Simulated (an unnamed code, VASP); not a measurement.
## One calculation of BaTiO3, two programs

INCAR

```
SYSTEM = BaTiO3
  PREC = Accurate
  ENCUT = 600
  EDIFF = 1E-6
  ISMEAR = 0
  SIGMA = 0.02
  LREAL = .False.
  LASPH = .True.
  NELM = 120
  ALGO = Normal
  ISIF = 2
  LWAVE = .False.
  LCHARG = .True.
  GGA = PE
  LELF = .True.
  LVHAR = .True.
  NBANDS = 28
  GGA_COMPAT = .False.
```

File KPOINTS:

```
Automatic mesh
0
Gamma
  8 8 8
  0 0 0
```

The input POSCAR:

```
BaTiO3
1.0
    4.0192481781      0.0000000000      0.0000000000
    0.0000000000      4.0192481781      0.0000000000
    0.0000000000      0.0000000000      4.0192481781
Ba Ti O
1 1 3
Direct
    0.5000000000      0.5000000000      0.5000000000
    0.0000000000      0.0000000000      0.0000000000
    0.5000000000      0.0000000000      0.0000000000
    0.0000000000      0.5000000000      0.0000000000
    0.0000000000      0.0000000000      0.5000000000
```

Input for the unnamed code:

```yaml
crystal:
  lattice:
    - [4.0192481781, 0.0, 0.0]
    - [0.0, 4.0192481781, 0.0]
    - [0.0, 0.0, 4.0192481781]
  atoms:
    - { symbol: Ba, position: [0.5, 0.5, 0.5] }
    - { symbol: Ti, position: [0.0, 0.0, 0.0] }
    - { symbol: O, position: [0.5, 0.0, 0.0] }
    - { symbol: O, position: [0.0, 0.5, 0.0] }
    - { symbol: O, position: [0.0, 0.0, 0.5] }
basis:
  ecutwfc: 420
kpoints:
  mp_grid: { grid: [8, 8, 8] }
  band_path: { path: [VBM, CBM], npoints: 2 }
hamiltonian:
  xc: pbe
scf:
  occupations: { method: gaussian, width: 0.02 }
output:
  forces: true
  stress: true
  eigenvalues: true
```

Alike in both runs: task single point; functional PBE; k mesh 8 × 8 × 8; occupations gaussian, width 0.02 eV; no spin polarisation.

```csv
,VASP,unnamed code
version,VASP 6.6.1,unnamed code
potentials or method,"VASP PAW PBE potentials, release 64 (Ba_sv, Ti_sv, O)","scalar-relativistic, plane waves, PAW"
plane-wave cutoff (eV),600,420
valence electrons in the cell,40,40
```

The unnamed code gave:

- gap on the k mesh at the Fermi level (eV): 1.78
- least direct gap on the mesh (eV): 1.90
- pressure (GPa): 0.0

Question: What did VASP give for the same quantities?

Answer: gap on the k mesh at the Fermi level (eV): 1.72; least direct gap on the mesh (eV): 1.88; pressure (GPa): 1.5.

With one functional, cell and mesh, what is left measures potentials, basis and numerics.

Spin-orbit coupling is off throughout.

Cost of the runs:

|  | unnamed code | VASP |
| --- | --- | --- |
| wall time | 6.3 s | not given |
| run on | 2 threads | 1 core |
| processor | Intel Xeon at 2.7 GHz | virtual AMD Turin |
| launch command | `dft run input.yaml --threads 2 --pin off --max-ram 5120MiB --backend cpu --events-out ev --progress --plain --runs-dir out` | `mpirun -np 1 vasp_std > vasp.out` |

Each run was timed once on a shared host, so it is rough. A run may also have computed things that aren't shown. The unnamed code was a development build.
